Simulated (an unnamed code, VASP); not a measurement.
## One calculation of Ta2N, two programs

The input INCAR:

```
SYSTEM = Ta2N
ALGO     = Normal         ! electronic algorithm
EDIFF    = 1E-6           ! SCF threshold, eV
ENCUT    = 520            ! plane-wave cutoff, eV
ISIF     = 2              ! what is computed and relaxed
ISMEAR   = 0              ! smearing method
LASPH    = .True.         ! aspherical terms in the spheres
LCHARG   = .False.        ! write CHGCAR
LREAL    = .False.        ! projectors in reciprocal space
LWAVE    = .False.        ! write WAVECAR
NBANDS   = 20             ! bands
NELM     = 60             ! most SCF steps
PREC     = Accurate       ! precision mode
SIGMA    = 0.15           ! smearing width, eV
```

File KPOINTS:

```
k-points
0
Gamma
  18 18 10
  0 0 0
```

POSCAR

```
Ta2N
1.0
    3.1414122804      0.0000000000      0.0000000000
   -1.5707061402      2.7205428386      0.0000000000
    0.0000000000      0.0000000000      4.9115723431
Ta N
2 1
Direct
    0.6666666667      0.3333333333      0.7466885012
    0.3333333333      0.6666666667      0.2533114988
    0.0000000000      0.0000000000      0.0000000000
```

Input for the unnamed code:

```yaml
crystal:
  lattice:
    - [3.1414122804, 0.0, 0.0]
    - [-1.5707061402, 2.7205428386, 0.0]
    - [0.0, 0.0, 4.9115723431]
  atoms:
    - { symbol: Ta, position: [0.6666666667, 0.3333333333, 0.7466885012] }
    - { symbol: Ta, position: [0.3333333333, 0.6666666667, 0.2533114988] }
    - { symbol: "N", position: [0.0, 0.0, 0.0] }
basis:
  ecutwfc: 520.0
kpoints:
  mp_grid: { grid: [18, 18, 10] }
hamiltonian:
  xc: lda
  pseudopotentials: { kind: paw, paw: { folder: soft_1 } }
scf:
  occupations: { method: gaussian, width: 0.15 }
output:
  forces: true
  stress: true
  eigenvalues: true
```

Alike in both runs: task single point; functional LDA; k mesh 18 × 18 × 10; occupations gaussian, width 0.15 eV; no spin polarisation.

```csv
,VASP,unnamed code
version,VASP 6.6.1,unnamed code
potentials or method,"VASP PAW LDA potentials, release 64 (Ta_pv, N), cutoff 520 eV","scalar-relativistic, plane waves, PAW"
valence electrons in the cell,27,31
```

The unnamed code gave:

* gap on the k mesh at the Fermi level (eV): none
* pressure (GPa): -20.6
* traceless stress, the component that is largest in VASP (GPa): -0.17
* rms of the force components (eV/Å): 0.219

Task: Estimate VASP's values.

Result: gap on the k mesh at the Fermi level (eV): none; pressure (GPa): -19.5; traceless stress, the component that is largest in VASP (GPa): -0.26; rms of the force components (eV/Å): 0.201.

LDA's correlation is that of Perdew and Zunger in VASP and of Perdew and Wang (1992) in the unnamed code. Atom by atom the forces differ by 0.018 eV/Å (rms over components). A gap of «none» marks a metal or a gap that the smearing closes. VASP's potentials hold 27 valence electrons a cell and the unnamed code's 31, so a difference there can come from the potentials and not from the codes.

Neither program's run includes spin-orbit coupling.

Run times:

|  | unnamed code | VASP |
| --- | --- | --- |
| wall time | 21 s | not given |
| run on | 2 threads | 1 core |
| processor | Arm Neoverse N1 | Intel Xeon 6975P-C (Granite Rapids) |
| launch command | `dft run input.yaml --threads 2 --pin off --max-ram 4096MiB --backend cpu --events-out ev --progress --plain --runs-dir out` | `mpirun -np 1 vasp_std > vasp.out` |

Each time is that of a single run on a host shared with other jobs, which can slow it. A time includes anything else that the run computed. The unnamed code was a development build.
